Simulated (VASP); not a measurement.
# CaSiI6 (Fm-3m) in VASP: relaxation of cell and atoms with PBEsol

Aim: the relaxation of cell and atoms of CaSiI6 with PBEsol.

All numbers are computed with VASP 6.6.1; they aren't measurements. Logs are shortened: lines on timing, memory, paths and dates and some standing lists are left out, and cuts for length are marked.

## (1) The cell of the first run

Symmetry: Fm-3m, No. 225, cubic system. The conventional cell has a = 11.289 Å, b = 11.289 Å, c = 11.289 Å, α = 90.00°, β = 90.00°, γ = 90.00°. Within 3.7 Å of Ca (site symmetry m-3m) lie 6 I at 2.80 Å. Within 3.8 Å of Si (site symmetry m-3m) lie 6 I at 2.85 Å. I (site symmetry 4mm) has 1 Ca at 2.80 Å and 1 Si at 2.85 Å within 3.7 Å.

## (2) Relaxation of cell and atoms, PBEsol

File INCAR:

```
  PREC = Accurate
  ENCUT = 600
  EDIFF = 1E-7
  ISMEAR = -1
  SIGMA = 0.03
  LREAL = False
  LASPH = True
  NELM = 80
  ALGO = Normal
  ISIF = 3
  LWAVE = False
  LCHARG = False
  GGA = PS
  IBRION = 2
  NSW = 100
  EDIFFG = -0.01
```

File KPOINTS:

```
Automatic mesh
0
Gamma
  4 4 4
```

File POSCAR:

```
CaSiI6
1.0
    0.0000000000      5.6445048700      5.6445048700
    5.6445048700      0.0000000000      5.6445048700
    5.6445048700      5.6445048700      0.0000000000
Ca Si I
1 1 6
Direct
    0.5000000000      0.5000000000      0.5000000000
    0.0000000000      0.0000000000      0.0000000000
    0.7476230800      0.2523769200      0.2523769200
    0.2523769200      0.7476230800      0.7476230800
    0.2523769200      0.7476230800      0.2523769200
    0.7476230800      0.2523769200      0.7476230800
    0.2523769200      0.2523769200      0.7476230800
    0.7476230800      0.7476230800      0.2523769200
```

Potentials or basis: VASP PAW PBE potentials, release 64 (Ca_sv, Si, I).

The run is started by

```bash
$ cat potpaw_PBE.64/Ca_sv/POTCAR potpaw_PBE.64/Si/POTCAR potpaw_PBE.64/I/POTCAR > POTCAR
$ mpirun -np 1 vasp_std > vasp.out
```

OUTCAR:

```text
PREC = Accurate
   ENCUT = 600
   EDIFF = 1E-7
   ISMEAR = -1
   LREAL = False
   LASPH = True
   NELM = 80
   ISIF = 3
   GGA = PS
   IBRION = 2
   NSW = 100
   EDIFFG = -0.01

 ion  position               nearest neighbor table
   1  0.500  0.500  0.500-   3 2.80   4 2.80   5 2.80   6 2.80   7 2.80   8 2.80
   2  0.000  0.000  0.000-   3 2.85   4 2.85   5 2.85   6 2.85   7 2.85   8 2.85
   3  0.748  0.252  0.252-   1 2.80   2 2.85
   4  0.252  0.748  0.748-   1 2.80   2 2.85
   5  0.252  0.748  0.252-   1 2.80   2 2.85
   6  0.748  0.252  0.748-   1 2.80   2 2.85
   7  0.252  0.252  0.748-   1 2.80   2 2.85
   8  0.748  0.748  0.252-   1 2.80   2 2.85

  LATTYP: Found a face centered cubic cell.
 ALAT       =    11.2890097400

  Lattice vectors:

 A1 = (   0.0000000000,   5.6445048700,   5.6445048700)
 A2 = (   5.6445048700,   0.0000000000,   5.6445048700)
 A3 = (   5.6445048700,   5.6445048700,   0.0000000000)

Analysis of symmetry for initial positions (statically):
=====================================================================
 Subroutine PRICEL returns:
 Original cell was already a primitive cell.

 Routine SETGRP: Setting up the symmetry group for a
 face centered cubic supercell.

 Subroutine GETGRP returns: Found 48 space group operations
 (whereof 48 operations were pure point group operations)
 out of a pool of 48 trial point group operations.

The static configuration has the point symmetry O_h .

Analysis of symmetry for dynamics (positions and initial velocities):
=====================================================================
 Subroutine PRICEL returns:
 Original cell was already a primitive cell.

 Routine SETGRP: Setting up the symmetry group for a
 face centered cubic supercell.

 Subroutine GETGRP returns: Found 48 space group operations
 (whereof 48 operations were pure point group operations)
 out of a pool of 48 trial point group operations.

The dynamic configuration has the point symmetry O_h .

 Subroutine INISYM returns: Found 48 space group operations
 (whereof 48 operations are pure point group operations),
 and found     1 'primitive' translations

----------------------------------------------------------------------------------------

                                     Primitive cell

  volume of cell :     359.6728

  direct lattice vectors                    reciprocal lattice vectors
     0.000000000  5.644504870  5.644504870    -0.088581729  0.088581729  0.088581729
     5.644504870  0.000000000  5.644504870     0.088581729 -0.088581729  0.088581729
     5.644504870  5.644504870  0.000000000     0.088581729  0.088581729 -0.088581729

  length of vectors
     7.982535340  7.982535340  7.982535340     0.153428055  0.153428055  0.153428055

  position of ions in fractional coordinates (direct lattice)
     0.500000000  0.500000000  0.500000000
     0.000000000  0.000000000  0.000000000
     0.747623080  0.252376920  0.252376920
     0.252376920  0.747623080  0.747623080
     0.252376920  0.747623080  0.252376920
     0.747623080  0.252376920  0.747623080
     0.252376920  0.252376920  0.747623080
     0.747623080  0.747623080  0.252376920

  ion indices of the primitive-cell ions
   primitive index   ion index
                 1           1
                 2           2
                 3           3
                 4           4
                 5           5
                 6           6
                 7           7
                 8           8

----------------------------------------------------------------------------------------

 KPOINTS: Automatic mesh

Automatic generation of k-mesh.
 Grid dimensions read from file:
 generate k-points for:    4    4    4

 Generating k-lattice:

  Cartesian coordinates                     Fractional coordinates (reciprocal lattice)
    -0.022145432  0.022145432  0.022145432     0.250000000  0.000000000  0.000000000
     0.022145432 -0.022145432  0.022145432     0.000000000  0.250000000  0.000000000
     0.022145432  0.022145432 -0.022145432     0.000000000  0.000000000  0.250000000

  Length of vectors
     0.038357014  0.038357014  0.038357014

  Shift w.r.t. Gamma in fractional coordinates (k-lattice)
     0.000000000  0.000000000  0.000000000

 Subroutine IBZKPT returns following result:
 ===========================================

 Found      8 irreducible k-points:

 Following reciprocal coordinates:
            Coordinates               Weight
  0.000000  0.000000  0.000000      1.000000
  0.250000  0.000000  0.000000      8.000000
  0.500000  0.000000  0.000000      4.000000
  0.250000  0.250000  0.000000      6.000000
  0.500000  0.250000  0.000000     24.000000
 -0.250000  0.250000  0.000000     12.000000
  0.500000  0.500000  0.000000      3.000000
 -0.250000  0.500000  0.250000      6.000000
   k-points           NKPTS =      8   k-points in BZ     NKDIM =      8   number of bands    NBANDS=     33
   number of dos      NEDOS =    301   number of ions     NIONS =      8
   total plane-waves  NPLWV = 262144
   dimension x,y,z NGX =    64 NGY =   64 NGZ =   64
   dimension x,y,z NGXF=   128 NGYF=  128 NGZF=  128
   ions per type =               1   1   6
   NGX,Y,Z   is equivalent  to a cutoff of  13.33, 13.33, 13.33 a.u.
   NGXF,Y,Z  is equivalent  to a cutoff of  26.66, 26.66, 26.66 a.u.
 SYSTEM =  unknown system
   PREC   = accura    normal or accurate (medium, high low for compatibility)
   ISTART =      0    job   : 0-new  1-cont  2-samecut
   ICHARG =      2    charge: 1-file 2-atom 10-const
   ISPIN  =      1    spin polarized calculation?
   LNONCOLLINEAR =      F non collinear calculations
   LSORBIT =      F    spin-orbit coupling
   LASPH  =      T    aspherical Exc in radial PAW
   ENCUT  =  600.0 eV  44.10 Ry    6.64 a.u.  15.94 15.94 15.94*2*pi/ulx,y,z
   NELM   =     80;   NELMIN=  2; NELMDL= -5     # of ELM steps
   EDIFF  = 0.1E-06   stopping-criterion for ELM
   LREAL  =      F    real-space projection
   EDIFFG = -.1E-01   stopping-criterion for IOM
   NSW    =    100    number of steps for IOM
   IBRION =      2    ionic relax: 0-MD 1-quasi-New 2-CG
   NFREE  =      1    steps in history (QN), initial steepest desc. (CG)
   ISIF   =      3    stress and relaxation
   ISYM   =      2    0-nonsym 1-usesym 2-fastsym
   POTIM  = 0.5000    time-step for ionic-motion
   TEBEG  =    0.0;   TEEND  =   0.0 temperature during run
   PSTRESS=    0.0 pullay stress
   NELECT =      56.0000    total number of electrons
   NUPDOWN=      -1.0000    fix difference up-down
   EMIN   =  10.00;   EMAX   =-10.00  energy-range for DOS
   EFERMI =   0.00;   METHOD = LEGACY
   ISMEAR =    -1;   SIGMA  =   0.03  broadening in eV -4-tet -1-fermi 0-gaus
   EFERMI_NEDOS =   21; number of points for ismear=-14 and -15
   IALGO  =     38    algorithm
   IMIX   =      4    mixing-type and parameters
     AMIX     =   0.40;   BMIX     =  1.00
     AMIX_MAG =   1.60;   BMIX_MAG =  1.00
  volume/ion in A,a.u.               =      44.96       303.40
  Fermi-wavevector in a.u.,A,eV,Ry     =   0.880714  1.664308 10.553461  0.775657
  Thomas-Fermi vector in A             =   2.001112
   LORBIT       =      0    0 simple, 1 ext, 2 COOP (PROOUT), +10 PAW based schemes
   GGA     = PS    functional components
   LHFCALC =     F    Hartree Fock is set to
   AEXX    =    0.0000 exact exchange contribution
   IVDW    =     0    specifies the selected vdW correction
   LEPSILON=     F    determine dielectric tensor
   LRPA    =     F    only Hartree local field effects (RPA)
 conjugate gradient relaxation of ions
 non-spin polarized calculation
  energy-cutoff  :      600.00
  volume of cell :      359.67
 maximum number of plane-waves:     12039
   NGX = 31   NGY = 31   NGZ = 31

--------------------------------------- Ionic step        1  -------------------------------------------

 number of electron      56.0000000 magnetization

 Free energy of the ion-electron system (eV)
  ---------------------------------------------------
  ext. energy  EPLUGINS =         0.00000000
  ---------------------------------------------------
  free energy    TOTEN  =       -20.69955596 eV

  energy without entropy =      -20.66120854  energy(sigma->0) =      -20.68038225

------------------------ aborting loop because EDIFF is reached ----------------------------------------

  FORCE on cell =-STRESS in cart. coord.  units (eV):
  Direction    XX          YY          ZZ          XY          YZ          ZX
  --------------------------------------------------------------------------------------
  -------------------------------------------------------------------------------------
  Total        3.1825352      3.1825352      3.1825352      0.0000000      0.0000000     -0.0000000
  in kB       14.1767356     14.1767356     14.1767356      0.0000000      0.0000000     -0.0000000
  external PRESSURE =      14.1767356 kB  Pullay stress =       0.0000000 kB
[... 153 lines left out ...]
  energy  without entropy=      -21.8888615802  energy(sigma->0) =      -21.89613812

--------------------------------------- Ionic step        5  -------------------------------------------

 number of electron      55.9999999 magnetization

 Free energy of the ion-electron system (eV)
  ---------------------------------------------------
  ext. energy  EPLUGINS =         0.00000000
  ---------------------------------------------------
  free energy    TOTEN  =       -21.90537343 eV

  energy without entropy =      -21.89071380  energy(sigma->0) =      -21.89804362

 E-fermi :   0.8764     XC(G=0):  -7.0776

 val. band max:        0.8344441145   @ k =   0.2500   0.0000   0.0000
 cond. band min:       0.8914975416   @ k =   0.5000   0.5000   0.0000
 fundamental gap:      0.0570534270
 Fermi energy:         0.8763646933

 k-point     1 :       0.0000    0.0000    0.0000
  band No.  band energies     occupation
      1     -39.9892      2.00000
      2     -21.0929      2.00000
      3     -21.0929      2.00000
      4     -21.0929      2.00000
      5     -12.1499      2.00000
      6     -11.0436      2.00000
[... 312 lines left out ...]
  FREE ENERGIE OF THE ION-ELECTRON SYSTEM (eV)
  ---------------------------------------------------
  free  energy   TOTEN  =       -21.9053734333 eV

  energy  without entropy=      -21.8907137971  energy(sigma->0) =      -21.89804362

 reached required accuracy - stopping structural energy minimisation
```

It took 15 min on 1 thread of Oxide Virtual Turin-like, shared host; peak memory 0.67 GiB.

Results:

- Free energy: -21.9054 eV
- Relaxed volume: 47.24 Å³/atom
- Relaxed cell: a = 8.115 Å, b = 8.115 Å, c = 8.115 Å, α = 60.00°, β = 60.00°, γ = 60.00°
- Space group after relaxing (to 0.1 Å): Fm-3m (No. 225)
- Energy gained by relaxing: 150.7 meV/atom
- Ionic steps: 5
- Pressure after relaxing: 0.0 GPa
- Largest force after relaxing: 0.007 eV/Å
- Band gap on the k mesh: zero (bands 28 and 29 overlap by 0.07 eV)

Forces on the atoms (eV/Å):
```
Ca   0.000  0.000  0.000
Si   0.000  0.000  0.000
I    0.007  0.000  0.000
I   -0.007  0.000  0.000
I    0.000  0.007  0.000
I    0.000 -0.007  0.000
I    0.000  0.000  0.007
I    0.000  0.000 -0.007
```

Step by step:
```tsv
step	energy change (eV)	largest force (eV/Å)	pressure (GPa)	volume (Å³)
1	0.0000	1.7536	1.42	359.67
2	-0.7528	1.0074	-0.37	380.78
3	-1.0058	0.4679	-1.33	403.55
4	-1.2039	0.0505	-0.17	380.24
5	-1.2058	0.0072	-0.01	377.93
```

Final structure:
```cif
data_structure
_symmetry_space_group_name_H-M 'P 1'
_symmetry_Int_Tables_number 1
_cell_length_a 8.1153
_cell_length_b 8.1153
_cell_length_c 8.1153
_cell_angle_alpha 60.000
_cell_angle_beta 60.000
_cell_angle_gamma 60.000
_cell_volume 377.93
loop_
_atom_site_label
_atom_site_type_symbol
_atom_site_fract_x
_atom_site_fract_y
_atom_site_fract_z
_atom_site_occupancy
Ca1 Ca 0.50000 0.50000 0.50000 1
Si1 Si 0.00000 0.00000 0.00000 1
I1 I 0.76731 0.23269 0.23269 1
I2 I 0.23269 0.76731 0.76731 1
I3 I 0.23269 0.76731 0.23269 1
I4 I 0.76731 0.23269 0.76731 1
I5 I 0.23269 0.23269 0.76731 1
I6 I 0.76731 0.76731 0.23269 1
```

Caveat: semilocal functionals underestimate gaps, and a narrow one can read as zero; the PAW data sets were made with another functional, which shifts forces and pressure a little; spin-orbit coupling is left out, which moves the levels of the heavy elements.

The gap in the log of VASP goes by the Fermi energy; the results here count the filled bands.